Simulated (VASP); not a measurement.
BaAlGeH, 4 atoms in the cell. The structure is trigonal, space group P3m1 (No. 156). Conventional cell: a = 4.128 Å, b = 4.128 Å, c = 4.955 Å, α = 90.00°, β = 90.00°, γ = 120.00°. Within 3.3 Å of Ba (site symmetry 3m) lie 3 H at 2.47 Å and 3 Ge at 3.28 Å and 3 Al at 3.30 Å. Al (site symmetry 3m) has 1 H at 1.64 Å within 2.2 Å. Ge (site symmetry 3m) has 3 Al at 2.42 Å and 3 H at 3.15 Å within 3.2 Å. H (site symmetry 3m) has 1 Al at 1.64 Å within 2.2 Å.  This cell differs from its parent crystal: strain -0.050 along x and y, -0.050 along z.

| Property | Result |
| --- | --- |
| Program | VASP 6.6.1 |
| Task | single point |
| Functional | PBEsol |
| Potentials or basis | VASP PAW PBE potentials, release 64 (Ba_sv, Al, Ge_d, H) |
| Cutoff | 520 eV |
| k mesh | 9 × 9 × 6 |
| Occupations | gaussian, width 0.05 eV |
| Spin | no spin polarisation |
| Dipole correction | no |
| Further INCAR settings | ALGO = Normal; EDIFF = 1e-06; NBANDS = 22 |

Potentials or basis: VASP PAW PBE potentials, release 64 (Ba_sv, Al, Ge_d, H).

Run with:

```console
$ cat potpaw_PBE.64/Ba_sv/POTCAR potpaw_PBE.64/Al/POTCAR potpaw_PBE.64/Ge_d/POTCAR potpaw_PBE.64/H/POTCAR > POTCAR
$ mpirun -np 1 vasp_std > vasp.out
```

Hardware: 1 thread of Intel(R) Xeon(R) Platinum 8259CL CPU @ 2.50GHz (Skylake/Cascade Lake) (shared host).

How long does it take, and how much memory?

Wall time 2.6 min on 1 thread of Intel(R) Xeon(R) Platinum 8259CL CPU @ 2.50GHz (Skylake/Cascade Lake), on a shared host, peak memory 0.27 GiB. Counts: scf iterations 13, k points 62.
